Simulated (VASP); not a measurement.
# Cr3N (Pm-3m) in VASP: notebook

Cr3N is run at these levels: PBE; tasks: single point, relaxation of cell and atoms.

Program: VASP 6.6.1. These are calculated values, not measurements. Logs are shortened: lines on timing, memory, paths and dates and some standing lists are left out, and cuts for length are marked.

**1. The cell of the first run**

It takes space group Pm-3m (No. 221, cubic). Conventional cell: a = 3.431 Å, b = 3.431 Å, c = 3.431 Å, α = 90.00°, β = 90.00°, γ = 90.00°. Cr (site symmetry 4/mmm) has 8 Cr at 2.43 Å and 4 N at 2.43 Å within 3.2 Å. N (site symmetry m-3m) has 12 Cr at 2.43 Å within 3.2 Å.

**2. Single point, PBE, collinear spin, ferromagnetic start**

Input file INCAR:

```
PREC = Accurate ; ENCUT = 520
EDIFF = 1E-6 ; ISMEAR = 0
SIGMA = 0.1 ; LREAL = F
LASPH = T ; NELM = 150
ALGO = Normal ; ISIF = 2
LWAVE = F ; LCHARG = T
ISPIN = 2 ; MAGMOM = 3 3 3 0
LORBIT = 11 ; LMAXMIX = 4
GGA = PE ; LELF = T
LVHAR = T ; NBANDS = 32
```

Input file KPOINTS:

```
regular mesh
0
Gamma
  6 6 6
```

Input file POSCAR:

```
Cr3N
1.0
    3.4308364688      0.0000000000      0.0000000000
    0.0000000000      3.4308364688      0.0000000000
    0.0000000000      0.0000000000      3.4308364688
Cr N
3 1
Direct
    0.0000000000      0.5000000000      0.5000000000
    0.5000000000      0.0000000000      0.5000000000
    0.5000000000      0.5000000000      0.0000000000
    0.0000000000      0.0000000000      0.0000000000
```

Potentials or basis: VASP PAW PBE potentials, release 64 (Cr_pv, N).

The run is started by

```
> cat potpaw_PBE.64/Cr_pv/POTCAR potpaw_PBE.64/N/POTCAR > POTCAR
> mpirun -np 1 vasp_std > vasp.out
```

OUTCAR:

```text
PREC = Accurate
   ENCUT = 520
   EDIFF = 1E-6
   ISMEAR = 0
   LREAL = F
   LASPH = T
   NELM = 150
   ISIF = 2
   ISPIN = 2
   LORBIT = 11
   GGA = PE

 ion  position               nearest neighbor table
   1  0.000  0.500  0.500-   2 2.43   3 2.43   4 2.43   3 2.43   4 2.43   2 2.43   4 2.43   4 2.43
                             2 2.43   3 2.43   3 2.43   2 2.43
   2  0.500  0.000  0.500-   1 2.43   3 2.43   4 2.43   3 2.43   4 2.43   1 2.43   3 2.43   3 2.43
                             1 2.43   4 2.43   4 2.43   1 2.43
   3  0.500  0.500  0.000-   1 2.43   2 2.43   4 2.43   1 2.43   2 2.43   2 2.43   4 2.43   2 2.43
                             1 2.43   4 2.43   1 2.43   4 2.43
   4  0.000  0.000  0.000-   1 2.43   2 2.43   3 2.43   1 2.43   2 2.43   1 2.43   3 2.43   1 2.43
                             2 2.43   3 2.43   2 2.43   3 2.43

  LATTYP: Found a simple cubic cell.
 ALAT       =     3.4308364688

  Lattice vectors:

 A1 = (   3.4308364688,   0.0000000000,   0.0000000000)
 A2 = (   0.0000000000,   3.4308364688,   0.0000000000)
 A3 = (   0.0000000000,   0.0000000000,   3.4308364688)

Analysis of symmetry for initial positions (statically):
=====================================================================
 Subroutine PRICEL returns:
 Original cell was already a primitive cell.

 Routine SETGRP: Setting up the symmetry group for a
 simple cubic supercell.

 Subroutine GETGRP returns: Found 48 space group operations
 (whereof 48 operations were pure point group operations)
 out of a pool of 48 trial point group operations.

The static configuration has the point symmetry O_h .

Analysis of symmetry for dynamics (positions and initial velocities):
=====================================================================
 Subroutine PRICEL returns:
 Original cell was already a primitive cell.

 Routine SETGRP: Setting up the symmetry group for a
 simple cubic supercell.

 Subroutine GETGRP returns: Found 48 space group operations
 (whereof 48 operations were pure point group operations)
 out of a pool of 48 trial point group operations.

The dynamic configuration has the point symmetry O_h .

Analysis of structural, dynamic, and magnetic symmetry:
=====================================================================
 Subroutine PRICEL returns:
 Original cell was already a primitive cell.

 Routine SETGRP: Setting up the symmetry group for a
 simple cubic supercell.

 Subroutine GETGRP returns: Found 48 space group operations
 (whereof 48 operations were pure point group operations)
 out of a pool of 48 trial point group operations.

The overall configuration has the point symmetry O_h .

 Subroutine INISYM returns: Found 48 space group operations
 (whereof 48 operations are pure point group operations),
 and found     1 'primitive' translations

----------------------------------------------------------------------------------------

                                     Primitive cell

  volume of cell :      40.3831

  direct lattice vectors                    reciprocal lattice vectors
     3.430836469  0.000000000  0.000000000     0.291474108  0.000000000  0.000000000
     0.000000000  3.430836469  0.000000000     0.000000000  0.291474108  0.000000000
     0.000000000  0.000000000  3.430836469     0.000000000  0.000000000  0.291474108

  length of vectors
     3.430836469  3.430836469  3.430836469     0.291474108  0.291474108  0.291474108

  position of ions in fractional coordinates (direct lattice)
     0.000000000  0.500000000  0.500000000
     0.500000000  0.000000000  0.500000000
     0.500000000  0.500000000  0.000000000
     0.000000000  0.000000000  0.000000000

  ion indices of the primitive-cell ions
   primitive index   ion index
                 1           1
                 2           2
                 3           3
                 4           4

----------------------------------------------------------------------------------------

 KPOINTS: regular mesh

Automatic generation of k-mesh.
 Grid dimensions read from file:
 generate k-points for:    6    6    6

 Generating k-lattice:

  Cartesian coordinates                     Fractional coordinates (reciprocal lattice)
     0.048579018  0.000000000  0.000000000     0.166666667  0.000000000  0.000000000
     0.000000000  0.048579018  0.000000000     0.000000000  0.166666667  0.000000000
     0.000000000  0.000000000  0.048579018     0.000000000  0.000000000  0.166666667

  Length of vectors
     0.048579018  0.048579018  0.048579018

  Shift w.r.t. Gamma in fractional coordinates (k-lattice)
     0.000000000  0.000000000  0.000000000

 Subroutine IBZKPT returns following result:
 ===========================================

 Found     20 irreducible k-points:

 Following reciprocal coordinates:
            Coordinates               Weight
  0.000000  0.000000  0.000000      1.000000
  0.166667  0.000000  0.000000      6.000000
  0.333333  0.000000  0.000000      6.000000
  0.500000  0.000000  0.000000      3.000000
  0.166667  0.166667  0.000000     12.000000
  0.333333  0.166667  0.000000     24.000000
[... 12 lines left out ...]
  0.500000  0.500000  0.333333      6.000000
  0.500000  0.500000  0.500000      1.000000
   k-points           NKPTS =     20   k-points in BZ     NKDIM =     20   number of bands    NBANDS=     32
   number of dos      NEDOS =    301   number of ions     NIONS =      4
   total plane-waves  NPLWV =  21952
   dimension x,y,z NGX =    28 NGY =   28 NGZ =   28
   dimension x,y,z NGXF=    56 NGYF=   56 NGZF=   56
   ions per type =               3   1
   NGX,Y,Z   is equivalent  to a cutoff of  13.57, 13.57, 13.57 a.u.
   NGXF,Y,Z  is equivalent  to a cutoff of  27.14, 27.14, 27.14 a.u.
 SYSTEM =  unknown system
   PREC   = accura    normal or accurate (medium, high low for compatibility)
   ISTART =      0    job   : 0-new  1-cont  2-samecut
   ICHARG =      2    charge: 1-file 2-atom 10-const
   ISPIN  =      2    spin polarized calculation?
   LNONCOLLINEAR =      F non collinear calculations
   LSORBIT =      F    spin-orbit coupling
   LASPH  =      T    aspherical Exc in radial PAW
   ENCUT  =  520.0 eV  38.22 Ry    6.18 a.u.   6.38  6.38  6.38*2*pi/ulx,y,z
   NELM   =    150;   NELMIN=  2; NELMDL= -5     # of ELM steps
   EDIFF  = 0.1E-05   stopping-criterion for ELM
   LREAL  =      F    real-space projection
   EDIFFG = 0.1E-04   stopping-criterion for IOM
   NSW    =      0    number of steps for IOM
   IBRION =     -1    ionic relax: 0-MD 1-quasi-New 2-CG
   NFREE  =      0    steps in history (QN), initial steepest desc. (CG)
   ISIF   =      2    stress and relaxation
   ISYM   =      2    0-nonsym 1-usesym 2-fastsym
   POTIM  = 0.5000    time-step for ionic-motion
   TEBEG  =    0.0;   TEEND  =   0.0 temperature during run
   PSTRESS=    0.0 pullay stress
   NELECT =      41.0000    total number of electrons
   NUPDOWN=      -1.0000    fix difference up-down
   EMIN   =  10.00;   EMAX   =-10.00  energy-range for DOS
   EFERMI =   0.00;   METHOD = LEGACY
   ISMEAR =     0;   SIGMA  =   0.10  broadening in eV -4-tet -1-fermi 0-gaus
   EFERMI_NEDOS =   21; number of points for ismear=-14 and -15
   IALGO  =     38    algorithm
   IMIX   =      4    mixing-type and parameters
     AMIX     =   0.40;   BMIX     =  1.00
     AMIX_MAG =   1.60;   BMIX_MAG =  1.00
  volume/ion in A,a.u.               =      10.10        68.13
  Fermi-wavevector in a.u.,A,eV,Ry     =   1.645392  3.109340 36.835263  2.707315
  Thomas-Fermi vector in A             =   2.735197
   LORBIT       =     11    0 simple, 1 ext, 2 COOP (PROOUT), +10 PAW based schemes
   GGA     = PE    functional components
   LHFCALC =     F    Hartree Fock is set to
   AEXX    =    0.0000 exact exchange contribution
   IVDW    =     0    specifies the selected vdW correction
   LEPSILON=     F    determine dielectric tensor
   LRPA    =     F    only Hartree local field effects (RPA)
 spin polarized calculation
 Gauss-broadening in eV      SIGMA  =   0.10
  energy-cutoff  :      520.00
  volume of cell :       40.38
 maximum number of plane-waves:      1108
 NGX is ok and might be reduce to    28
   NGX = 13   NGY = 13   NGZ = 13

 number of electron      41.0000040 magnetization       0.0074062

 Free energy of the ion-electron system (eV)
  ---------------------------------------------------
  ext. energy  EPLUGINS =         0.00000000
  ---------------------------------------------------
  free energy    TOTEN  =       -33.49209321 eV

  energy without entropy =      -33.46027823  energy(sigma->0) =      -33.47618572

 E-fermi :  11.4256     XC(G=0): -13.6203

 val. band max:       11.4117662897   @ k =   0.1667   0.1667   0.0000
 cond. band min:      11.4318121370   @ k =   0.3333   0.3333   0.1667
 fundamental gap:      0.0200458473
 Fermi energy:        11.4255684588

 spin component 1

 k-point     1 :       0.0000    0.0000    0.0000
  band No.  band energies     occupation
      1     -32.3583      1.00000
      2     -32.3583      1.00000
      3     -32.3583      1.00000
      4     -31.7808      1.00000
      5     -31.7808      1.00000
      6     -31.7808      1.00000
[... 24 lines left out ...]
     31      18.7176      0.00000
     32      18.7205      0.00000

 k-point     2 :       0.1667    0.0000    0.0000
  band No.  band energies     occupation
      1     -32.3230      1.00000
      2     -32.3230      1.00000
      3     -32.3056      1.00000
      4     -31.7935      1.00000
      5     -31.7935      1.00000
      6     -31.7865      1.00000
[... 24 lines left out ...]
     31      18.7177      0.00000
     32      18.7237      0.00000
[... 593 lines left out ...]
     31      18.7124      0.00000
     32      18.7165      0.00000

 k-point    20 :       0.5000    0.5000    0.5000
  band No.  band energies     occupation
      1     -32.6785      1.00000
      2     -32.2936      1.00000
      3     -32.2936      1.00000
      4     -32.2936      1.00000
      5     -31.4744      1.00000
      6     -31.4744      1.00000
[... 24 lines left out ...]
     31      18.7145      0.00000
     32      18.7145      0.00000
 Fermi energy:        11.4255684588

 spin component 2

 k-point     1 :       0.0000    0.0000    0.0000
  band No.  band energies     occupation
      1     -32.3560      1.00000
      2     -32.3560      1.00000
      3     -32.3560      1.00000
      4     -31.7782      1.00000
      5     -31.7782      1.00000
      6     -31.7782      1.00000
[... 24 lines left out ...]
     31      18.7207      0.00000
     32      18.7236      0.00000

 k-point     2 :       0.1667    0.0000    0.0000
  band No.  band energies     occupation
      1     -32.3208      1.00000
      2     -32.3208      1.00000
      3     -32.3034      1.00000
      4     -31.7909      1.00000
      5     -31.7909      1.00000
      6     -31.7839      1.00000
[... 24 lines left out ...]
     31      18.7207      0.00000
     32      18.7268      0.00000
[... 593 lines left out ...]
     31      18.7155      0.00000
     32      18.7196      0.00000

 k-point    20 :       0.5000    0.5000    0.5000
  band No.  band energies     occupation
      1     -32.6767      1.00000
      2     -32.2911      1.00000
      3     -32.2911      1.00000
      4     -32.2911      1.00000
      5     -31.4718      1.00000
      6     -31.4718      1.00000
[... 24 lines left out ...]
     31      18.7177      0.00000
     32      18.7177      0.00000

------------------------ aborting loop because EDIFF is reached ----------------------------------------

  FORCE on cell =-STRESS in cart. coord.  units (eV):
  Direction    XX          YY          ZZ          XY          YZ          ZX
  --------------------------------------------------------------------------------------
  -------------------------------------------------------------------------------------
  Total       -0.0815128     -0.0815128     -0.0815128     -0.0000000     -0.0000000      0.0000000
  in kB       -3.2339718     -3.2339718     -3.2339718     -0.0000000     -0.0000000      0.0000000
  external PRESSURE =      -3.2339718 kB  Pullay stress =       0.0000000 kB

 VOLUME and BASIS-vectors are now :
 -----------------------------------------------------------------------------
  energy-cutoff  :      520.00
  volume of cell :       40.38
      direct lattice vectors                 reciprocal lattice vectors
     3.430836469  0.000000000  0.000000000     0.291474108  0.000000000  0.000000000
     0.000000000  3.430836469  0.000000000     0.000000000  0.291474108  0.000000000
     0.000000000  0.000000000  3.430836469     0.000000000  0.000000000  0.291474108

 POSITION                                       TOTAL-FORCE (eV/Angst)
 -----------------------------------------------------------------------------------
      0.00000      1.71542      1.71542         0.000000      0.000000      0.000000
      1.71542      0.00000      1.71542         0.000000      0.000000      0.000000
      1.71542      1.71542      0.00000         0.000000      0.000000      0.000000
      0.00000      0.00000      0.00000         0.000000      0.000000      0.000000
 -----------------------------------------------------------------------------------
    total drift:                                0.000000      0.000000      0.000000

  FREE ENERGIE OF THE ION-ELECTRON SYSTEM (eV)
  ---------------------------------------------------
  free  energy   TOTEN  =       -33.4920932117 eV

  energy  without entropy=      -33.4602782266  energy(sigma->0) =      -33.47618572

 total charge

# of ion       s       p       d       tot
------------------------------------------
    1        0.378   6.326   4.408  11.112
    2        0.378   6.326   4.408  11.112
    3        0.378   6.326   4.408  11.112
    4        1.299   2.194   0.000   3.493
--------------------------------------------------
tot          2.432  21.173  13.224  36.830

 magnetization (x)

# of ion       s       p       d       tot
------------------------------------------
    1        0.000   0.000   0.002   0.002
    2        0.000   0.000   0.002   0.002
    3        0.000   0.000   0.002   0.002
    4        0.000  -0.000   0.000   0.000
--------------------------------------------------
tot          0.000   0.000   0.006   0.006
```

Run time: 35 s. Hardware: 1 thread of Intel Xeon 6975P-C (Granite Rapids), shared host; peak memory 0.19 GiB.

What came out:

* Free energy: -33.4921 eV
* Pressure: -0.3 GPa
* Net moment: 0.01 μB per cell
* Valence electrons inside the program's atomic spheres: Cr 11.11; N 3.49

Caveat: the starting moments collapsed, and a magnetic state may lie lower. With open d or f shells a metallic result of PBE can be an artefact of self-interaction; +U or a hybrid may open a gap.

**3. Single point, PBE**

Input file INCAR:

```
  PREC = Accurate
  ENCUT = 520
  EDIFF = 1E-6
  ISMEAR = 0
  SIGMA = 0.1
  LREAL = False
  LASPH = True
  NELM = 100
  ALGO = Normal
  ISIF = 2
  LWAVE = False
  LCHARG = False
  GGA = PE
  NBANDS = 28
```

Input file KPOINTS:

```
regular mesh
0
Gamma
  14 14 14
```

Input file POSCAR:

```
Cr3N
1.0
    3.4305160737      0.0000000000      0.0000000000
    0.0000000000      3.4305160737      0.0000000000
    0.0000000000      0.0000000000      3.4305160737
Cr N
3 1
Direct
    0.0000000000      0.5000000000      0.5000000000
    0.5000000000      0.0000000000      0.5000000000
    0.5000000000      0.5000000000      0.0000000000
    0.0000000000      0.0000000000      0.0000000000
```

Potentials or basis: VASP PAW PBE potentials, release 64 (Cr_pv, N).

The run is started by

```
> cat potpaw_PBE.64/Cr_pv/POTCAR potpaw_PBE.64/N/POTCAR > POTCAR
> mpirun -np 1 vasp_std > vasp.out
```

It took 55 s on 1 thread of Intel Xeon 6975P-C (Granite Rapids), shared host; peak memory 0.23 GiB.

The run converged. Its results:

```
Free energy : -33.4993 eV
Pressure    : -0.3 GPa
```

Levels at points of the mesh, in eV from the Fermi level:
```
           k point  band 19  band 20  band 21  band 22  band 23  band 24
(0.00, 0.00, 0.00)    -3.63    -0.77     0.31     0.31     0.31     1.63
(0.50, 0.00, 0.00)    -1.17    -0.46    -0.20    -0.20    -0.18     0.78
(0.50, 0.50, 0.00)    -1.06    -0.13    -0.13    -0.03     0.16     0.87
(0.50, 0.50, 0.50)    -1.34    -0.94     0.19     0.19     0.19     0.81
```

Caveat: the run has no spin polarisation. With open d or f shells a metallic result of PBE can be an artefact of self-interaction; +U or a hybrid may open a gap.

**4. Single point, PBE, collinear spin, ferromagnetic start**

This run uses another cell than the first one, of 10.59 Å³/atom, 1.049 times its volume.

Input file INCAR:

```
  ALGO = Normal
  EDIFF = 1E-6
  ENCUT = 520
  GGA = PE
  ISIF = 2
  ISMEAR = 0
  ISPIN = 2
  LASPH = True
  LCHARG = False
  LMAXMIX = 4
  LORBIT = 11
  LREAL = False
  LWAVE = False
  MAGMOM = 3 3 3 0
  NBANDS = 32
  NELM = 150
  PREC = Accurate
  SIGMA = 0.1
```

Input file KPOINTS:

```
k-points
0
Gamma
  6 6 6
```

Input file POSCAR:

```
Cr3N
1.0
    3.4857133500      0.0000000000      0.0000000000
    0.0000000000      3.4857133500      0.0000000000
    0.0000000000      0.0000000000      3.4857133500
Cr N
3 1
Direct
    0.0000000000      0.5000000000      0.5000000000
    0.5000000000      0.0000000000      0.5000000000
    0.5000000000      0.5000000000      0.0000000000
    0.0000000000      0.0000000000      0.0000000000
```

The run is started by

```
> cat potpaw_PBE.64/Cr_pv/POTCAR potpaw_PBE.64/N/POTCAR > POTCAR
> mpirun -np 1 vasp_std > vasp.out
```

Wall time 32 s (1 thread of Intel Xeon 6975P-C (Granite Rapids), shared host); peak memory 0.19 GiB.

It converged, with:

- Free energy: -33.4311 eV
- Pressure: -9.6 GPa
- Net moment: 0.00 μB per cell
- Valence electrons inside the program's atomic spheres: Cr 11.01; N 3.47

Levels at points of the mesh, in eV from the Fermi level:
Spin up:
```tsv
k point	band 18	band 19	band 20	band 21	band 22	band 23	band 24	band 25
(0.00, 0.00, 0.00)	-3.39	-3.39	-0.93	0.30	0.30	0.30	1.53	1.53
(0.50, 0.00, 0.00)	-1.17	-1.09	-0.40	-0.18	-0.18	-0.16	0.74	1.04
(0.50, 0.50, 0.00)	-1.00	-1.00	-0.12	-0.12	-0.02	0.12	0.82	1.00
(0.50, 0.50, 0.50)	-1.25	-1.25	-0.96	0.20	0.20	0.20	0.65	0.91
```
Spin down:
```tsv
k point	band 17	band 18	band 19	band 20	band 21	band 22	band 23	band 24	band 25	band 26
(0.00, 0.00, 0.00)	-3.39	-3.39	-3.39	-0.93	0.30	0.30	0.30	1.53	1.53	2.27
(0.50, 0.00, 0.00)	-1.17	-1.17	-1.09	-0.40	-0.18	-0.18	-0.16	0.74	1.04	1.64
(0.50, 0.50, 0.00)	-2.27	-1.00	-1.00	-0.12	-0.12	-0.02	0.12	0.82	1.00	1.06
(0.50, 0.50, 0.50)	-1.25	-1.25	-1.25	-0.96	0.20	0.20	0.20	0.65	0.91	0.91
```

Caveat: the starting moments collapsed, and a magnetic state may lie lower.

(Continued in part 2 of 2.)
